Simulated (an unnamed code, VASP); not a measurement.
Ti2B: VASP beside the unnamed code

```xyz
6
Lattice="-2.8291 2.8291 2.3683 2.8291 -2.8291 2.3683 2.8291 2.8291 -2.3683" Properties=species:S:1:pos:R:3 pbc="T T T"
Ti    0.9302    3.7593    0.0000
Ti    1.8989   -0.9302    2.3683
Ti    0.9302    1.8989    2.3683
Ti    1.8989    0.9302    0.0000
B     0.0000    0.0000    3.5524
B     0.0000    0.0000    1.1841
```

Alike in both runs: task relaxation of cell and atoms; functional PBE; k mesh 10 × 10 × 10; occupations gaussian, width 0.1 eV; no spin polarisation.

|  | VASP | unnamed code |
| --- | --- | --- |
| version | VASP 6.6.1 | unnamed code |
| potentials or method | VASP PAW PBE potentials, release 64 (Ti_sv, B) | scalar-relativistic, plane waves, PAW |
| plane-wave cutoff (eV) | 600 | 420 |
| valence electrons in the cell | 54 | 54 |

|  | VASP | unnamed code | unnamed code less VASP |
| --- | --- | --- | --- |
| gap on the k mesh at the Fermi level, each at its own relaxed structure (eV) | none | none | - |
| relaxed volume (Å³/atom) | 12.69 | 12.70 | +0.011 |
| relaxed length of the cell vector where the two differ most in proportion (Å) | 4.653 | 4.654 | +0.0012 |

A gap of «none» marks a metal or a gap that the smearing closes.

How long it took:

|  | VASP | unnamed code |
| --- | --- | --- |
| wall time | not given | 62 s |
| run on | 1 core | 1 thread |
| processor | AMD EPYC 9R45 (Zen 5) | Arm Neoverse V2 |
| launch command | `mpirun -np 1 vasp_std > vasp.out` | `dft run input.yaml --threads 1 --pin off --max-ram 2560MiB --backend cpu --events-out ev --progress --plain --runs-dir out` |

Each run was timed once on a host shared with other jobs, which can slow it. The unnamed code's time covers its whole relaxation, of 4 steps. The unnamed code was a development build. These times show the scale of the cost.
